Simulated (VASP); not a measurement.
# NiO2 (C2/m) in VASP: single point with PBEsol

Aim: the single point of NiO2 with PBEsol.

Everything below comes from runs of VASP 6.6.1. Logs are shortened: lines on timing, memory, paths and dates and some standing lists are left out, and cuts for length are marked.

**1. The cell of the first run**

The structure is monoclinic, space group C2/m (No. 12). The conventional cell has a = 4.821 Å, b = 2.784 Å, c = 4.893 Å, α = 90.00°, β = 108.98°, γ = 90.00°. Within 2.5 Å of Ni (site symmetry 2/m) lie 6 O at 1.86 Å. O (site symmetry m) has 3 Ni at 1.86 Å and 3 O at 2.46 Å within 2.5 Å.

**2. Single point, PBEsol, collinear spin, ferromagnetic start**

INCAR reads:

```
SYSTEM = NiO2
PREC = Accurate ; ENCUT = 520
EDIFF = 1E-7 ; ISMEAR = 0
SIGMA = 0.05 ; LREAL = .False.
LASPH = .True. ; NELM = 150
ALGO = Normal ; ISIF = 2
LWAVE = .False. ; LCHARG = .False.
ISPIN = 2 ; MAGMOM = 0.05 0 0
LORBIT = 11 ; LMAXMIX = 4
GGA = PS ; NBANDS = 22
```

KPOINTS reads:

```
Automatic mesh
0
Gamma
  14 14 8
  0 0 0
```

POSCAR reads:

```
NiO2
1.0
    2.4104216942     -1.3917518004     -0.0004740482
    2.4104216942      1.3917518004     -0.0004740482
   -1.5902138133      0.0000000000      4.6271376720
Ni O
1 2
Direct
    0.0000000000      0.0000000000      0.0000000000
    0.7331907804      0.7331907804      0.2015751579
    0.2668092196      0.2668092196      0.7984248421
```

Potentials or basis: VASP PAW PBE potentials, release 64 (Ni, O).

Launch:

```console
$ cat potpaw_PBE.64/Ni/POTCAR potpaw_PBE.64/O/POTCAR > POTCAR
$ mpirun -np 1 vasp_std > vasp.out
```

OUTCAR:

```text
SYSTEM = NiO2
   PREC = Accurate
   ENCUT = 520
   EDIFF = 1E-7
   ISMEAR = 0
   LREAL = .False.
   LASPH = .True.
   NELM = 150
   ISIF = 2
   ISPIN = 2
   LORBIT = 11
   GGA = PS

 ion  position               nearest neighbor table
   1  0.000  0.000  0.000-   2 1.86   3 1.86   2 1.86   2 1.86   3 1.86   3 1.86
   2  0.733  0.733  0.202-   1 1.86   1 1.86   1 1.86
   3  0.267  0.267  0.798-   1 1.86   1 1.86   1 1.86

  LATTYP: Found a base centered monoclinic cell.
 ALAT       =     4.8208434816
 B/A-ratio  =     0.5773893327
 C/A-ratio  =     1.0149195797
 COS(beta)  =    -0.3251990776

  Lattice vectors:

 A1 = (   2.4104216942,  -1.3917518004,  -0.0004740482)
 A2 = (   2.4104216942,   1.3917518004,  -0.0004740482)
 A3 = (  -1.5902138133,   0.0000000000,   4.6271376720)

Analysis of symmetry for initial positions (statically):
=====================================================================
 Subroutine PRICEL returns:
 Original cell was already a primitive cell.

 Routine SETGRP: Setting up the symmetry group for a
 base centered monoclinic supercell.

 Subroutine GETGRP returns: Found  4 space group operations
 (whereof  4 operations were pure point group operations)
 out of a pool of  4 trial point group operations.

The static configuration has the point symmetry C_2h.

Analysis of symmetry for dynamics (positions and initial velocities):
=====================================================================
 Subroutine PRICEL returns:
 Original cell was already a primitive cell.

 Routine SETGRP: Setting up the symmetry group for a
 base centered monoclinic supercell.

 Subroutine GETGRP returns: Found  4 space group operations
 (whereof  4 operations were pure point group operations)
 out of a pool of  4 trial point group operations.

The dynamic configuration has the point symmetry C_2h.

Analysis of structural, dynamic, and magnetic symmetry:
=====================================================================
 Subroutine PRICEL returns:
 Original cell was already a primitive cell.

 Routine SETGRP: Setting up the symmetry group for a
 base centered monoclinic supercell.

 Subroutine GETGRP returns: Found  4 space group operations
 (whereof  4 operations were pure point group operations)
 out of a pool of  4 trial point group operations.

The overall configuration has the point symmetry C_2h.

[... 116 lines left out ...]
   EFERMI_NEDOS =   21; number of points for ismear=-14 and -15
   IALGO  =     38    algorithm
   IMIX   =      4    mixing-type and parameters
     AMIX     =   0.40;   BMIX     =  1.00
     AMIX_MAG =   1.60;   BMIX_MAG =  1.00
  volume/ion in A,a.u.               =      10.35        69.83
  Fermi-wavevector in a.u.,A,eV,Ry     =   1.459575  2.758197 28.985298  2.130359
  Thomas-Fermi vector in A             =   2.576126
   LORBIT       =     11    0 simple, 1 ext, 2 COOP (PROOUT), +10 PAW based schemes
   GGA     = PS    functional components
   LHFCALC =     F    Hartree Fock is set to
   AEXX    =    0.0000 exact exchange contribution
   IVDW    =     0    specifies the selected vdW correction
   LEPSILON=     F    determine dielectric tensor
   LRPA    =     F    only Hartree local field effects (RPA)
 spin polarized calculation
 Gauss-broadening in eV      SIGMA  =   0.05
  energy-cutoff  :      520.00
  volume of cell :       31.04
 maximum number of plane-waves:       850
 NGX is ok and might be reduce to    24
   NGX = 11   NGY = 11   NGZ = 19

 number of electron      21.9999997 magnetization       0.0000007

 number of electron      21.9999997 magnetization      -0.0000000

 Free energy of the ion-electron system (eV)
  ---------------------------------------------------
  ext. energy  EPLUGINS =         0.00000000
  ---------------------------------------------------
  free energy    TOTEN  =       -18.75858417 eV

  energy without entropy =      -18.75858417  energy(sigma->0) =      -18.75858417

 E-fermi :   3.0500     XC(G=0): -11.0366

 val. band max:        2.7418839057   @ k =  -0.0714   0.0714   0.5000
 cond. band min:       3.6482179536   @ k =   0.2857   0.2857   0.5000
 fundamental gap:      0.9063340480
 Fermi energy:         3.0499723403

 spin component 1

 k-point     1 :       0.0000    0.0000    0.0000
  band No.  band energies     occupation
      1     -17.0259      1.00000
      2     -14.4122      1.00000
      3      -3.1782      1.00000
      4      -2.9694      1.00000
      5      -2.9688      1.00000
      6       0.5326      1.00000
[... 589 lines left out ...]
     21      26.5551      0.00000
     22      28.3898      0.00000

 [... further k-points ...]

 spin component 2

 k-point     1 :       0.0000    0.0000    0.0000
  band No.  band energies     occupation
      1     -17.0259      1.00000
      2     -14.4122      1.00000
      3      -3.1782      1.00000
      4      -2.9694      1.00000
      5      -2.9688      1.00000
      6       0.5326      1.00000
[... 589 lines left out ...]
     21      26.5551      0.00000
     22      28.3898      0.00000

 [... further k-points ...]
[... 5 lines left out ...]
  --------------------------------------------------------------------------------------
  -------------------------------------------------------------------------------------
  Total        0.2535695      0.2517541      0.1625701      0.0000000      0.0000000     -0.0014966
  in kB       13.0869899     12.9932940      8.3904141      0.0000000      0.0000000     -0.0772410
  external PRESSURE =      11.4902327 kB  Pullay stress =       0.0000000 kB

 VOLUME and BASIS-vectors are now :
 -----------------------------------------------------------------------------
  energy-cutoff  :      520.00
  volume of cell :       31.04
      direct lattice vectors                 reciprocal lattice vectors
     2.410421694 -1.391751800 -0.000474048     0.207446605 -0.359259460  0.071293417
     2.410421694  1.391751800 -0.000474048     0.207446605  0.359259460  0.071293417
    -1.590213813  0.000000000  4.627137672     0.000042506  0.000000000  0.216130935

 POSITION                                       TOTAL-FORCE (eV/Angst)
 -----------------------------------------------------------------------------------
      0.00000      0.00000      0.00000        -0.000000     -0.000000      0.000000
      3.21405      0.00000      0.93202         0.000216      0.000000      0.067122
      0.01658      0.00000      3.69417        -0.000216      0.000000     -0.067122
 -----------------------------------------------------------------------------------
    total drift:                                0.000000      0.000000      0.000000

  FREE ENERGIE OF THE ION-ELECTRON SYSTEM (eV)
  ---------------------------------------------------
  free  energy   TOTEN  =       -18.7585841711 eV

  energy  without entropy=      -18.7585841711  energy(sigma->0) =      -18.75858417

 total charge

# of ion       s       p       d       tot
------------------------------------------
    1        0.527   0.852   8.241   9.620
    2        1.589   3.321   0.000   4.910
    3        1.589   3.321   0.000   4.910
--------------------------------------------------
tot          3.704   7.494   8.241  19.440

 magnetization (x)

# of ion       s       p       d       tot
------------------------------------------
    1        0.000   0.000  -0.000   0.000
    2       -0.000  -0.000   0.000  -0.000
    3       -0.000  -0.000   0.000  -0.000
--------------------------------------------------
tot          0.000   0.000  -0.000  -0.000
```

stdout:

```text
POSCAR found type information on POSCAR NiO
 POSCAR found :  2 types and       3 ions
 scaLAPACK will be used
 -----------------------------------------------------------------------------
|                                                                             |
|                                                                             |
|     You enforced a specific xc type in the INCAR file but a different       |
|     I HOPE YOU KNOW WHAT YOU ARE DOING!                                     |
|                                                                             |
 -----------------------------------------------------------------------------

 LDA part: xc-table for (Slater+PW92), standard interpolation
 POSCAR, INCAR and KPOINTS ok, starting setup
 FFT: planning ... GRIDC
 FFT: planning ... GRID_SOFT
 FFT: planning ... GRID
 WAVECAR not read
 entering main loop
```

It took 9.2 min on 1 thread of Intel Xeon Platinum 8175M at 2.50GHz (Skylake/Cascade Lake), shared host; peak memory 0.5 GiB.

What came out:

```yaml
Free_energy: -18.7586 eV
Pressure: 1.1 GPa
Largest_force: 0.067 eV/Å
Band_gap_on_the_k_mesh: 0.91 eV, indirect (least direct gap 1.22 eV)
Net_moment: 0.00 μB per cell
Valence_electrons_inside_the_program's_atomic_spheres: Ni 9.62; O 4.91
```

Forces in eV/Å, atoms in the order of the input:
```
Ni   0.000  0.000  0.000
O    0.000  0.000  0.067
O    0.000  0.000 -0.067
```

Levels at points of the mesh, in eV from the valence-band top:
Spin up:
```
           k point  band 8  band 9  band 10  band 11  band 12  band 13  band 14  band 15
(0.00, 0.00, 0.00)   -1.10   -1.10    -0.81    -0.37     2.26     2.26     7.77    11.06
(0.50, 0.00, 0.00)   -2.01   -1.82    -1.70    -1.05     1.46     2.12    12.91    13.51
(0.50, 0.50, 0.00)   -1.81   -1.77    -1.75    -1.13     1.72     2.19    11.87    12.47
(0.00, 0.00, 0.50)   -2.06   -1.14    -1.14    -0.10     2.28     2.28     9.92     9.96
(0.50, 0.00, 0.50)   -1.81   -1.76    -1.75    -1.13     1.72     2.19    11.87    12.48
(0.50, 0.50, 0.50)   -2.00   -1.81    -1.70    -1.05     1.46     2.12    12.92    13.50
```
Spin down:
```csv
k point,band 7,band 8,band 9,band 10,band 11,band 12,band 13,band 14,band 15,band 16
"(0.00, 0.00, 0.00)",-2.21,-1.10,-1.10,-0.81,-0.37,2.26,2.26,7.77,11.06,14.86
"(0.50, 0.00, 0.00)",-2.80,-2.01,-1.82,-1.70,-1.05,1.46,2.12,12.91,13.51,14.11
"(0.50, 0.50, 0.00)",-2.88,-1.81,-1.77,-1.75,-1.13,1.72,2.19,11.87,12.47,14.78
"(0.00, 0.00, 0.50)",-2.21,-2.06,-1.14,-1.14,-0.10,2.28,2.28,9.92,9.96,13.87
"(0.50, 0.00, 0.50)",-2.88,-1.81,-1.76,-1.75,-1.13,1.72,2.19,11.87,12.48,14.82
"(0.50, 0.50, 0.50)",-2.80,-2.00,-1.81,-1.70,-1.05,1.46,2.12,12.92,13.50,14.05
```

Caveat: the PAW data sets were made with another functional, which shifts forces and pressure a little. A k mesh can miss the band edges.
